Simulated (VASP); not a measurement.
# AlCu (P4mm) in VASP: single point with PBEsol

Aim: the single point of AlCu with PBEsol.

Program: VASP 6.6.1. These are calculated values, not measurements. Logs are shortened: lines on timing, memory, paths and dates and some standing lists are left out, and cuts for length are marked.

**1. The cell of the first run**

Symmetry: P4mm, No. 99, tetragonal system. Conventional cell: a = 2.956 Å, b = 2.956 Å, c = 2.956 Å, α = 90.00°, β = 90.00°, γ = 90.00°. Within 3.3 Å of Al (site symmetry 4mm) lie 8 Cu at 2.47 to 2.66 Å and 6 Al at 2.96 Å. Cu (site symmetry 4mm) has 8 Al at 2.47 to 2.66 Å and 6 Cu at 2.96 Å within 3.3 Å.

**2. Single point, PBEsol (atoms displaced along a vibrational mode)**

Contents of INCAR:

```
SYSTEM = AlCu
PREC = Accurate ; ENCUT = 820
EDIFF = 1E-6 ; ISMEAR = 0
SIGMA = 0.15 ; LREAL = .FALSE.
LASPH = .TRUE. ; NELM = 120
ALGO = Normal ; ISIF = 2
LWAVE = .FALSE. ; LCHARG = .TRUE.
GGA = PS ; LELF = .TRUE.
LVHAR = .TRUE. ; NBANDS = 18
GGA_COMPAT = .FALSE.
```

Contents of KPOINTS:

```
Automatic mesh
0
G
  16 16 16
  0 0 0
```

Contents of POSCAR:

```
AlCu
1.0
    2.9559960808      0.0000000000      0.0000000000
    0.0000000000      2.9559960808      0.0000000000
    0.0000000000      0.0000000000      2.9559960808
Al Cu
1 1
Direct
   -0.0389039758      0.0000000000      0.0000000000
    0.5165185711      0.5000000000      0.5000000000
```

Potentials or basis: VASP PAW PBE potentials, release 64 (Al, Cu_sv_GW).

Launch:

```bash
$ cat potpaw_PBE.64/Al/POTCAR potpaw_PBE.64/Cu_sv_GW/POTCAR > POTCAR
$ mpirun -np 1 vasp_std > vasp.out
```

OUTCAR:

```text
SYSTEM = AlCu
   PREC = Accurate
   ENCUT = 820
   EDIFF = 1E-6
   ISMEAR = 0
   LREAL = .FALSE.
   LASPH = .TRUE.
   NELM = 120
   ISIF = 2
   GGA = PS

 ion  position               nearest neighbor table
   1  0.961  0.000  0.000-   2 2.47   2 2.47   2 2.47   2 2.47   2 2.66   2 2.66   2 2.66   2 2.66

   2  0.517  0.500  0.500-   1 2.47   1 2.47   1 2.47   1 2.47   1 2.66   1 2.66   1 2.66   1 2.66

  LATTYP: Found a simple cubic cell.
 ALAT       =     2.9559960808

  Lattice vectors:

 A1 = (   2.9559960808,   0.0000000000,   0.0000000000)
 A2 = (   0.0000000000,   2.9559960808,   0.0000000000)
 A3 = (   0.0000000000,   0.0000000000,   2.9559960808)

Analysis of symmetry for initial positions (statically):
=====================================================================
 Subroutine PRICEL returns:
 Original cell was already a primitive cell.

 Routine SETGRP: Setting up the symmetry group for a
 simple cubic supercell.

 Subroutine GETGRP returns: Found  8 space group operations
 (whereof  8 operations were pure point group operations)
 out of a pool of 48 trial point group operations.

The static configuration has the point symmetry C_4v.

Analysis of symmetry for dynamics (positions and initial velocities):
=====================================================================
 Subroutine PRICEL returns:
 Original cell was already a primitive cell.

 Routine SETGRP: Setting up the symmetry group for a
 simple cubic supercell.

 Subroutine GETGRP returns: Found  8 space group operations
 (whereof  8 operations were pure point group operations)
 out of a pool of 48 trial point group operations.

The dynamic configuration has the point symmetry C_4v.

 Subroutine INISYM returns: Found  8 space group operations
 (whereof  8 operations are pure point group operations),
 and found     1 'primitive' translations

----------------------------------------------------------------------------------------

                                     Primitive cell

  volume of cell :      25.8292

  direct lattice vectors                    reciprocal lattice vectors
     2.955996081  0.000000000  0.000000000     0.338295442  0.000000000  0.000000000
     0.000000000  2.955996081  0.000000000     0.000000000  0.338295442  0.000000000
     0.000000000  0.000000000  2.955996081     0.000000000  0.000000000  0.338295442

  length of vectors
     2.955996081  2.955996081  2.955996081     0.338295442  0.338295442  0.338295442

  position of ions in fractional coordinates (direct lattice)
[... 73 lines left out ...]
   ISPIN  =      1    spin polarized calculation?
   LNONCOLLINEAR =      F non collinear calculations
   LSORBIT =      F    spin-orbit coupling
   LASPH  =      T    aspherical Exc in radial PAW
   ENCUT  =  820.0 eV  60.27 Ry    7.76 a.u.   6.90  6.90  6.90*2*pi/ulx,y,z
   NELM   =    120;   NELMIN=  2; NELMDL= -5     # of ELM steps
   EDIFF  = 0.1E-05   stopping-criterion for ELM
   LREAL  =      F    real-space projection
   EDIFFG = 0.1E-04   stopping-criterion for IOM
   NSW    =      0    number of steps for IOM
   IBRION =     -1    ionic relax: 0-MD 1-quasi-New 2-CG
   NFREE  =      0    steps in history (QN), initial steepest desc. (CG)
   ISIF   =      2    stress and relaxation
   ISYM   =      2    0-nonsym 1-usesym 2-fastsym
   POTIM  = 0.5000    time-step for ionic-motion
   TEBEG  =    0.0;   TEEND  =   0.0 temperature during run
   PSTRESS=    0.0 pullay stress
   NELECT =      22.0000    total number of electrons
   NUPDOWN=      -1.0000    fix difference up-down
   EMIN   =  10.00;   EMAX   =-10.00  energy-range for DOS
   EFERMI =   0.00;   METHOD = LEGACY
   ISMEAR =     0;   SIGMA  =   0.15  broadening in eV -4-tet -1-fermi 0-gaus
   EFERMI_NEDOS =   21; number of points for ismear=-14 and -15
   IALGO  =     38    algorithm
   IMIX   =      4    mixing-type and parameters
     AMIX     =   0.40;   BMIX     =  1.00
     AMIX_MAG =   1.60;   BMIX_MAG =  1.00
  volume/ion in A,a.u.               =      12.91        87.15
  Fermi-wavevector in a.u.,A,eV,Ry     =   1.551834  2.932541 32.765388  2.408188
  Thomas-Fermi vector in A             =   2.656296
   LORBIT       =      0    0 simple, 1 ext, 2 COOP (PROOUT), +10 PAW based schemes
   GGA     = PS    functional components
   LHFCALC =     F    Hartree Fock is set to
   AEXX    =    0.0000 exact exchange contribution
   IVDW    =     0    specifies the selected vdW correction
   LEPSILON=     F    determine dielectric tensor
   LRPA    =     F    only Hartree local field effects (RPA)
 non-spin polarized calculation
 Gauss-broadening in eV      SIGMA  =   0.15
  energy-cutoff  :      820.00
  volume of cell :       25.83
 maximum number of plane-waves:      1406
 NGX is ok and might be reduce to    28

 number of electron      21.9999980 magnetization

 Free energy of the ion-electron system (eV)
  ---------------------------------------------------
  ext. energy  EPLUGINS =         0.00000000
  ---------------------------------------------------
  free energy    TOTEN  =        -8.74090495 eV

  energy without entropy =       -8.73445183  energy(sigma->0) =       -8.73767839

 E-fermi :   9.5093     XC(G=0): -12.0940

 val. band max:        9.4969692468   @ k =   0.0000   0.5000   0.5000
 cond. band min:       9.5140636645   @ k =   0.5000   0.5000   0.0625
 fundamental gap:      0.0170944177
 Fermi energy:         9.5092804328

 k-point     1 :       0.0000    0.0000    0.0000
  band No.  band energies     occupation
      1    -104.3572      2.00000
      2     -61.8734      2.00000
      3     -61.8734      2.00000
      4     -61.8626      2.00000
      5      -2.3587      2.00000
      6       4.3584      2.00000
[... 481 lines left out ...]
      5      -1.6830      2.00000
      6       4.3624      2.00000
[... 10 lines left out ...]
     17      23.4603      0.00000
     18      24.5307      0.00000

 [... further k-points ...]
[... 5 lines left out ...]
  --------------------------------------------------------------------------------------
  -------------------------------------------------------------------------------------
  Total       -0.0310009      0.1568345      0.1568345     -0.0000000     -0.0000000      0.0000000
  in kB       -1.9229713      9.7283812      9.7283812     -0.0000000     -0.0000000      0.0000000
  external PRESSURE =       5.8445970 kB  Pullay stress =       0.0000000 kB

 VOLUME and BASIS-vectors are now :
 -----------------------------------------------------------------------------
  energy-cutoff  :      820.00
  volume of cell :       25.83
      direct lattice vectors                 reciprocal lattice vectors
     2.955996081  0.000000000  0.000000000     0.338295442  0.000000000  0.000000000
     0.000000000  2.955996081  0.000000000     0.000000000  0.338295442  0.000000000
     0.000000000  0.000000000  2.955996081     0.000000000  0.000000000  0.338295442

 POSITION                                       TOTAL-FORCE (eV/Angst)
 -----------------------------------------------------------------------------------
      2.84100      0.00000      0.00000         0.734416      0.000000      0.000000
      1.52683      1.47800      1.47800        -0.734416      0.000000     -0.000000
 -----------------------------------------------------------------------------------
    total drift:                                0.003417      0.000000     -0.000003

  FREE ENERGIE OF THE ION-ELECTRON SYSTEM (eV)
  ---------------------------------------------------
  free  energy   TOTEN  =        -8.7409049510 eV

  energy  without entropy=       -8.7344518349  energy(sigma->0) =       -8.73767839
```

stdout:

```text
POSCAR found type information on POSCAR AlCu
 POSCAR found :  2 types and       2 ions
 scaLAPACK will be used
 -----------------------------------------------------------------------------
|                                                                             |
|                                                                             |
|     You enforced a specific xc type in the INCAR file but a different       |
|     I HOPE YOU KNOW WHAT YOU ARE DOING!                                     |
|                                                                             |
 -----------------------------------------------------------------------------

 LDA part: xc-table for (Slater+PW92), standard interpolation
 POSCAR, INCAR and KPOINTS ok, starting setup
 FFT: planning ... GRIDC
 FFT: planning ... GRID_SOFT
 FFT: planning ... GRID
 WAVECAR not read
 entering main loop
```

It took 5.5 min on 1 thread of Intel Xeon Platinum 8259CL at 2.50GHz (Skylake/Cascade Lake), shared host; peak memory 0.55 GiB.

Results:

```
Free energy            : -8.7409 eV
Pressure               : 0.6 GPa
Largest force          : 0.734 eV/Å
Band gap on the k mesh : zero (bands 11 and 12 overlap by 4.81 eV)
```

Forces on the atoms (eV/Å):
```
Al   0.734  0.000  0.000
Cu  -0.734  0.000  0.000
```

Caveat: the cell differs from its parent crystal (atoms displaced along a vibrational mode); the PAW data sets were made with another functional, which shifts forces and pressure a little.
